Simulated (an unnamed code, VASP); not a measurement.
**Ta5Ti3: VASP beside the unnamed code**

```
Ti Ta
1.0
     3.28000    0.00000    0.00000
     0.00000    3.28000    0.00000
     0.00000    0.00000   13.13000
Ti Ta
3 5
Direct
  0.50000 0.50000 0.62500
  0.50000 0.50000 0.37500
  0.00000 0.00000 0.50000
  0.00000 0.00000 0.75000
  0.00000 0.00000 0.25000
  0.00000 0.00000 0.00000
  0.50000 0.50000 0.87500
  0.50000 0.50000 0.12500
```

Alike in both runs: task relaxation of cell and atoms; functional PBE; k mesh 5 × 5 × 2; occupations gaussian, width 0.2 eV; no spin polarisation.

```csv
,VASP,unnamed code
version,VASP 6.6.1,unnamed code
potentials or method,"VASP PAW PBE potentials, release 64 (Ti_sv, Ta_pv)","scalar-relativistic, plane waves, PAW"
plane-wave cutoff (eV),600,420
valence electrons in the cell,91,101
```

|  | VASP | unnamed code | unnamed code less VASP |
| --- | --- | --- | --- |
| gap on the k mesh at the Fermi level, each at its own relaxed structure (eV) | none | none | - |
| relaxed volume (Å³/atom) | 17.90 | 17.88 | -0.018 |
| relaxed length of the cell vector where the two differ most in proportion (Å) | 13.118 | 13.061 | -0.0565 |

A gap of «none» marks a metal or a gap that the smearing closes. VASP's potentials hold 91 valence electrons a cell and the unnamed code's 101, so a difference there can come from the potentials and not from the codes.

The k mesh is coarse, so the values compare programs but aren't converged. Neither program's run includes spin-orbit coupling.

Run times:

|  | VASP | unnamed code |
| --- | --- | --- |
| wall time | not given | 28 s |
| run on | 1 core | 1 thread |
| processor | Intel Xeon 6975P-C (Granite Rapids) | Intel Xeon Platinum 8259CL (Skylake/Cascade Lake) |
| launch command | `mpirun -np 1 vasp_std > vasp.out` | `dft run input.yaml --threads 1 --pin off --max-ram 2560MiB --backend cpu --events-out ev --progress --plain --runs-dir out` |

Each time is that of a single run on a shared host, so it is rough. The unnamed code's time covers its whole relaxation, of 4 steps. The unnamed code was a development build.
